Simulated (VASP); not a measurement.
# Li in VASP: single point with r2SCAN

Aim: the single point of Li with r2SCAN.

Program: VASP 6.6.1. These are calculated values, not measurements. Logs are shortened: lines on timing, memory, paths and dates and some standing lists are left out, and cuts for length are marked.

### 1 The cell of the first run

The cell holds a sublattice, 3 atoms: a = 4.130 Å, b = 4.130 Å, c = 5.247 Å, α = 113.18°, β = 113.18°, γ = 90.00°.

### 2 Single point, r2SCAN

The input, POSCAR:

```
Li
1.0
    4.1295900000      0.0000000000      0.0000000000
    0.0000000000      4.1295900000      0.0000000000
   -2.0647950000     -2.0647950000      4.3589790000
Li
3
Direct
    0.5000000000      0.5000000000      0.0000000000
    0.7500000000      0.2500000000      0.5000000000
    0.2500000000      0.7500000000      0.5000000000
```

The input, INCAR.step1:

```
  PREC = Accurate
  ENCUT = 720
  ISMEAR = 0
  SIGMA = 0.1
  LREAL = F
  LASPH = T
  NELM = 120
  NBANDS = 12
  GGA = PE
  ALGO = Normal
  EDIFF = 1E-5
  LWAVE = T
  LCHARG = F
  GGA_COMPAT = F
```

The input, INCAR.step2:

```
  PREC = Accurate
  ENCUT = 720
  EDIFF = 1E-6
  ISMEAR = 0
  SIGMA = 0.1
  LREAL = F
  LASPH = T
  NELM = 120
  ALGO = Normal
  ISIF = 2
  LWAVE = F
  LCHARG = F
  METAGGA = R2SCAN
  LMIXTAU = T
  NBANDS = 12
  ISTART = 1
  GGA_COMPAT = F
```

The input, KPOINTS:

```
Automatic mesh
0
Gamma
  8 8 8
```

Potentials or basis: VASP PAW PBE potentials, release 64 (Li_sv).

The run is started by

```bash
$ cat potpaw_PBE.64/Li_sv/POTCAR > POTCAR
$ cp INCAR.step1 INCAR
$ mpirun -np 1 vasp_std > vasp.out
$ cp INCAR.step2 INCAR
$ mpirun -np 1 vasp_std > vasp.out
```

OUTCAR:

```text
PREC = Accurate
   ENCUT = 720
   EDIFF = 1E-6
   ISMEAR = 0
   LREAL = F
   LASPH = T
   NELM = 120
   ISIF = 2
   METAGGA = R2SCAN
   ISTART = 1

 ion  position               nearest neighbor table
   1  0.500  0.500  0.000-
   2  0.750  0.250  0.500-
   3  0.250  0.750  0.500-

  LATTYP: Found a body centered tetragonal cell.
 ALAT       =     4.1295900000
 C/A-ratio  =     2.1110952903

  Lattice vectors:

 A1 = (   2.0647950000,  -2.0647950000,  -4.3589790000)
 A2 = (  -2.0647950000,   2.0647950000,  -4.3589790000)
 A3 = (   2.0647950000,   2.0647950000,   4.3589790000)

Analysis of symmetry for initial positions (statically):
=====================================================================
 Subroutine PRICEL returns:
 Original cell was already a primitive cell.

 Routine SETGRP: Setting up the symmetry group for a
 body centered tetragonal supercell.

 Subroutine GETGRP returns: Found 16 space group operations
 (whereof 16 operations were pure point group operations)
 out of a pool of 16 trial point group operations.

The static configuration has the point symmetry D_4h.

Analysis of symmetry for dynamics (positions and initial velocities):
=====================================================================
 Subroutine PRICEL returns:
 Original cell was already a primitive cell.

 Routine SETGRP: Setting up the symmetry group for a
 body centered tetragonal supercell.

 Subroutine GETGRP returns: Found 16 space group operations
 (whereof 16 operations were pure point group operations)
 out of a pool of 16 trial point group operations.

The dynamic configuration has the point symmetry D_4h.

 Subroutine INISYM returns: Found 16 space group operations
 (whereof 16 operations are pure point group operations),
 and found     1 'primitive' translations

----------------------------------------------------------------------------------------

                                     Primitive cell

  volume of cell :      74.3359

  direct lattice vectors                    reciprocal lattice vectors
     4.129590000  0.000000000  0.000000000     0.242154790  0.000000000  0.114705760
     0.000000000  4.129590000  0.000000000     0.000000000  0.242154790  0.114705760
    -2.064795000 -2.064795000  4.358979000     0.000000000  0.000000000  0.229411520

  length of vectors
     4.129590000  4.129590000  5.246661291     0.267948416  0.267948416  0.229411520

  position of ions in fractional coordinates (direct lattice)
     0.500000000  0.500000000  0.000000000
     0.750000000  0.250000000  0.500000000
     0.250000000  0.750000000  0.500000000

  ion indices of the primitive-cell ions
   primitive index   ion index
                 1           1
                 2           2
                 3           3

----------------------------------------------------------------------------------------

 KPOINTS: Automatic mesh

Automatic generation of k-mesh.
 Grid dimensions read from file:
 generate k-points for:    8    8    8

 Generating k-lattice:

  Cartesian coordinates                     Fractional coordinates (reciprocal lattice)
     0.030269349  0.000000000  0.014338220     0.125000000  0.000000000  0.000000000
     0.000000000  0.030269349  0.014338220     0.000000000  0.125000000  0.000000000
     0.000000000  0.000000000  0.028676440     0.000000000  0.000000000  0.125000000

  Length of vectors
     0.033493552  0.033493552  0.028676440

  Shift w.r.t. Gamma in fractional coordinates (k-lattice)
     0.000000000  0.000000000  0.000000000

 Subroutine IBZKPT returns following result:
 ===========================================

 Found     59 irreducible k-points:

 Following reciprocal coordinates:
            Coordinates               Weight
  0.000000  0.000000  0.000000      1.000000
  0.125000  0.000000  0.000000      8.000000
  0.250000  0.000000  0.000000      8.000000
  0.375000  0.000000  0.000000      8.000000
  0.500000  0.000000  0.000000      4.000000
  0.125000  0.125000  0.000000      8.000000
[... 16 lines left out ...]
  0.125000  0.000000  0.125000      8.000000
  0.250000  0.000000  0.125000      8.000000
 [... further k-points ...]
   k-points           NKPTS =     59   k-points in BZ     NKDIM =     59   number of bands    NBANDS=     12
   number of dos      NEDOS =    301   number of ions     NIONS =      3
   total plane-waves  NPLWV =  62208
   dimension x,y,z NGX =    36 NGY =   36 NGZ =   48
   dimension x,y,z NGXF=    72 NGYF=   72 NGZF=   96
   ions per type =               3
   NGX,Y,Z   is equivalent  to a cutoff of  14.49, 14.49, 15.21 a.u.
   NGXF,Y,Z  is equivalent  to a cutoff of  28.99, 28.99, 30.42 a.u.
 SYSTEM =  unknown system
   PREC   = accura    normal or accurate (medium, high low for compatibility)
   ISTART =      1    job   : 0-new  1-cont  2-samecut
   ICHARG =      0    charge: 1-file 2-atom 10-const
   ISPIN  =      1    spin polarized calculation?
   LNONCOLLINEAR =      F non collinear calculations
   LSORBIT =      F    spin-orbit coupling
   LASPH  =      T    aspherical Exc in radial PAW
   ENCUT  =  720.0 eV  52.92 Ry    7.27 a.u.   9.04  9.04 11.48*2*pi/ulx,y,z
   NELM   =    120;   NELMIN=  2; NELMDL=  0     # of ELM steps
   EDIFF  = 0.1E-05   stopping-criterion for ELM
   LREAL  =      F    real-space projection
   EDIFFG = 0.1E-04   stopping-criterion for IOM
   NSW    =      0    number of steps for IOM
   IBRION =     -1    ionic relax: 0-MD 1-quasi-New 2-CG
   NFREE  =      0    steps in history (QN), initial steepest desc. (CG)
   ISIF   =      2    stress and relaxation
   ISYM   =      2    0-nonsym 1-usesym 2-fastsym
   POTIM  = 0.5000    time-step for ionic-motion
   TEBEG  =    0.0;   TEEND  =   0.0 temperature during run
   PSTRESS=    0.0 pullay stress
   NELECT =       9.0000    total number of electrons
   NUPDOWN=      -1.0000    fix difference up-down
   EMIN   =  10.00;   EMAX   =-10.00  energy-range for DOS
   EFERMI =   0.00;   METHOD = LEGACY
   ISMEAR =     0;   SIGMA  =   0.10  broadening in eV -4-tet -1-fermi 0-gaus
   EFERMI_NEDOS =   21; number of points for ismear=-14 and -15
   IALGO  =     38    algorithm
   IMIX   =      4    mixing-type and parameters
     AMIX     =   0.40;   BMIX     =  1.00
     AMIX_MAG =   1.60;   BMIX_MAG =  1.00
  volume/ion in A,a.u.               =      24.78       167.21
  Fermi-wavevector in a.u.,A,eV,Ry     =   0.809884  1.530459  8.924224  0.655912
  Thomas-Fermi vector in A             =   1.918957
   LORBIT       =      0    0 simple, 1 ext, 2 COOP (PROOUT), +10 PAW based schemes
   METAGGA = R2SCAN    functional components
   LHFCALC =     F    Hartree Fock is set to
   AEXX    =    0.0000 exact exchange contribution
   IVDW    =     0    specifies the selected vdW correction
   LEPSILON=     F    determine dielectric tensor
   LRPA    =     F    only Hartree local field effects (RPA)
 non-spin polarized calculation
 Gauss-broadening in eV      SIGMA  =   0.10
  energy-cutoff  :      720.00
  volume of cell :       74.34
 maximum number of plane-waves:      3288
   NGX = 19   NGY = 19   NGZ = 23

 number of electron       8.9999987 magnetization

 Free energy of the ion-electron system (eV)
  ---------------------------------------------------
  ext. energy  EPLUGINS =         0.00000000
  ---------------------------------------------------
  free energy    TOTEN  =        -6.48197750 eV

  energy without entropy =       -6.47493483  energy(sigma->0) =       -6.47845617

 E-fermi :   0.0786     XC(G=0):  -6.9278

 val. band max:        0.0744553011   @ k =   0.2500   0.2500   0.1250
 cond. band min:       0.0945940833   @ k =   0.3750   0.2500   0.0000
 fundamental gap:      0.0201387823
 Fermi energy:         0.0786367178

 k-point     1 :       0.0000    0.0000    0.0000
  band No.  band energies     occupation
      1     -48.5965      2.00000
      2     -48.3106      2.00000
      3     -48.2904      2.00000
      4      -3.4824      2.00000
      5       2.1175      0.00000
      6       4.4227      0.00000
      7       4.4234      0.00000
      8       5.4461      0.00000
      9       6.0163      0.00000
     10       6.0171      0.00000
     11       6.2441      0.00000
     12       6.5252      0.00000

 k-point     2 :       0.1250    0.0000    0.0000
  band No.  band energies     occupation
      1     -48.5965      2.00000
      2     -48.3099      2.00000
      3     -48.2912      2.00000
      4      -3.3384      2.00000
      5       1.9887      0.00000
      6       3.4463      0.00000
      7       4.4451      0.00000
      8       4.6422      0.00000
      9       5.7566      0.00000
     10       6.2996      0.00000
     11       7.4758      0.00000
     12       7.7059      0.00000

 k-point     3 :       0.2500    0.0000    0.0000
  band No.  band energies     occupation
      1     -48.5963      2.00000
      2     -48.3077      2.00000
      3     -48.2934      2.00000
      4      -2.9053      2.00000
      5       1.4710      0.00000
      6       2.1019      0.00000
      7       3.6707      0.00000
      8       4.6028      0.00000
      9       6.5675      0.00000
     10       6.9187      0.00000
     11       8.4674      0.00000
     12       9.0627      0.00000
[... 286 lines left out ...]
 k-point    23 :       0.1250    0.0000    0.1250
  band No.  band energies     occupation
      1     -48.5964      2.00000
      2     -48.3100      2.00000
      3     -48.2912      2.00000
      4      -3.1265      2.00000
      5       0.9944      0.00000
      6       2.8223      0.00000
      7       3.9023      0.00000
      8       5.3852      0.00000
      9       6.7869      0.00000
     10       7.3174      0.00000
     11       7.8238      0.00000
     12       8.0751      0.00000

 k-point    24 :       0.2500    0.0000    0.1250
  band No.  band energies     occupation
      1     -48.5962      2.00000
      2     -48.3078      2.00000
      3     -48.2934      2.00000
      4      -2.5883      2.00000
      5       0.7243      0.00000
      6       1.1990      0.00000
      7       4.0702      0.00000
      8       4.6007      0.00000
      9       7.8771      0.00000
     10       7.9605      0.00000
     11       8.6340      0.00000
     12       9.4617      0.00000

 [... further k-points ...]

------------------------ aborting loop because EDIFF is reached ----------------------------------------

  FORCE on cell =-STRESS in cart. coord.  units (eV):
  Direction    XX          YY          ZZ          XY          YZ          ZX
  --------------------------------------------------------------------------------------
  -------------------------------------------------------------------------------------
  Total       -0.1660966     -0.1660966      0.0354127      0.0000000      0.0000000      0.0000000
  in kB       -3.5799139     -3.5799139      0.7632579      0.0000000      0.0000000      0.0000000
  external PRESSURE =      -2.1321900 kB  Pullay stress =       0.0000000 kB

 VOLUME and BASIS-vectors are now :
 -----------------------------------------------------------------------------
  energy-cutoff  :      720.00
  volume of cell :       74.34
      direct lattice vectors                 reciprocal lattice vectors
     4.129590000  0.000000000  0.000000000     0.242154790  0.000000000  0.114705760
     0.000000000  4.129590000  0.000000000     0.000000000  0.242154790  0.114705760
    -2.064795000 -2.064795000  4.358979000     0.000000000  0.000000000  0.229411520

 POSITION                                       TOTAL-FORCE (eV/Angst)
 -----------------------------------------------------------------------------------
      2.06480      2.06480      0.00000         0.000000      0.000000      0.000000
      2.06480      0.00000      2.17949         0.000000      0.000000      0.000000
      0.00000      2.06480      2.17949        -0.000000     -0.000000      0.000000
 -----------------------------------------------------------------------------------
    total drift:                                0.000000      0.000000      0.000000

  FREE ENERGIE OF THE ION-ELECTRON SYSTEM (eV)
  ---------------------------------------------------
  free  energy   TOTEN  =        -6.4819775004 eV

  energy  without entropy=       -6.4749348304  energy(sigma->0) =       -6.47845617
```

Run time: 8.4 min. Hardware: 1 thread of Intel Xeon 8259CL, shared host; peak memory 0.27 GiB.

Results:

- Free energy: -6.4820 eV
- Pressure: -0.2 GPa
- Band gap on the k mesh: zero (an odd number of electrons rules out a gap without spin polarisation)

Caveat: the PAW data sets were made with another functional, which shifts forces and pressure a little.

The gap in the log of VASP goes by the Fermi energy; the results here count the filled bands.